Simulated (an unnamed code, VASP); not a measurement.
## ScAl: VASP beside the unnamed code

The input INCAR:

```
SYSTEM = ScAl
ALGO = Normal
EDIFF = 1E-8
ENCUT = 520
GGA = CA
ISIF = 2
ISMEAR = -1
LASPH = .TRUE.
LCHARG = .FALSE.
LEFG = .TRUE.
LREAL = .FALSE.
LWAVE = .FALSE.
NBANDS = 14
NELM = 100
PREC = Accurate
SIGMA = 0.05
```

KPOINTS

```
k-points
0
G
  10 10 10
  0 0 0
```

The input POSCAR:

```
ScAl
1.0
    3.3703489700      0.0000000000      0.0000000000
    0.0000000000      3.3703489700      0.0000000000
    0.0000000000      0.0000000000      3.3703489700
Sc Al
1 1
Direct
    0.5000000000      0.5000000000      0.5000000000
    0.0000000000      0.0000000000      0.0000000000
```

Input for the unnamed code:

```yaml
crystal:
  lattice:
    - [3.37034897, 0.0, 0.0]
    - [0.0, 3.37034897, 0.0]
    - [0.0, 0.0, 3.37034897]
  atoms:
    - { symbol: Sc, position: [0.5, 0.5, 0.5] }
    - { symbol: Al, position: [0.0, 0.0, 0.0] }
kpoints:
  mp_grid: { grid: [10, 10, 10] }
  band_path:
    path:
      - [0.0, 0.0, 0.0]
      - [0.0, 0.5, 0.0]
      - [0.5, 0.5, 0.0]
      - [0.0, 0.0, 0.0]
      - [0.5, 0.5, 0.5]
      - [0.0, 0.5, 0.0]
      - [0.5, 0.5, 0.5]
      - [0.5, 0.5, 0.0]
    npoints: 8
scf:
  occupations: { method: fermi_dirac, width: 0.05 }
hamiltonian:
  xc: lda
  pseudopotentials: { kind: all_electron, datasets: crystal }
output:
  forces: true
  stress: true
  eigenvalues: true
  efg: { contact_densities: true }
```

Alike in both runs: task electric field gradients; functional LDA; k mesh 10 × 10 × 10; occupations fermi-dirac, width 0.05 eV; no spin polarisation.

```csv
,VASP,unnamed code
version,VASP 6.6.1,unnamed code
potentials or method,"VASP PAW LDA potentials, release 64 (Sc_sv, Al), cutoff 520 eV","all-electron PAW with datasets made for the crystal, scalar-relativistic"
```

The unnamed code gave:

- pressure (GPa): -4.4

**Question.** Estimate VASP's values.

**Answer.** Pressure (GPa): -4.3.

LDA's correlation is that of Perdew and Zunger in VASP and of Perdew and Wang (1992) in the unnamed code. The unnamed code ran all-electron here, and VASP with PAW potentials.
